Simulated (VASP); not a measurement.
Here is a VASP 6.6.1 calculation.

The input INCAR:

```
ALGO = Normal
EDIFF = 1E-8
ENCUT = 520
GGA = PE
ISIF = 2
ISMEAR = -1
LASPH = True
LCHARG = False
LEFG = True
LREAL = False
LWAVE = False
NBANDS = 32
NELM = 60
PREC = Accurate
SIGMA = 0.03
```

The input KPOINTS:

```
k-points
0
Gamma
  11 11 11
```

POSCAR

```
Lu
1.0
    0.0000000000      3.6622476364      3.6622476364
    3.6622476364      0.0000000000      3.6622476364
    3.6622476364      3.6622476364      0.0000000000
Lu
2
Direct
    0.0000000000      0.0000000000      0.0000000000
    0.2500000000      0.2500000000      0.2500000000
```

Potentials or basis: VASP PAW PBE potentials, release 64 (Lu).

Launch:

```bash
$ cat potpaw_PBE.64/Lu/POTCAR > POTCAR
$ mpirun -np 1 vasp_std > vasp.out
```

Question: What does it give for the pressure?

Answer: 0.3 GPa.

Question: Estimate the band gap on the k mesh.

Answer: Zero (bands 25 and 26 overlap by 1.12 eV).

Caveat: spin-orbit coupling is left out, which moves the levels of the heavy elements.

Timing: the VASP run behind this (2 atoms in its input) took 4 min of wall time on one MPI rank of Intel Xeon Platinum 8259CL (Skylake/Cascade Lake). The host was shared with other jobs.
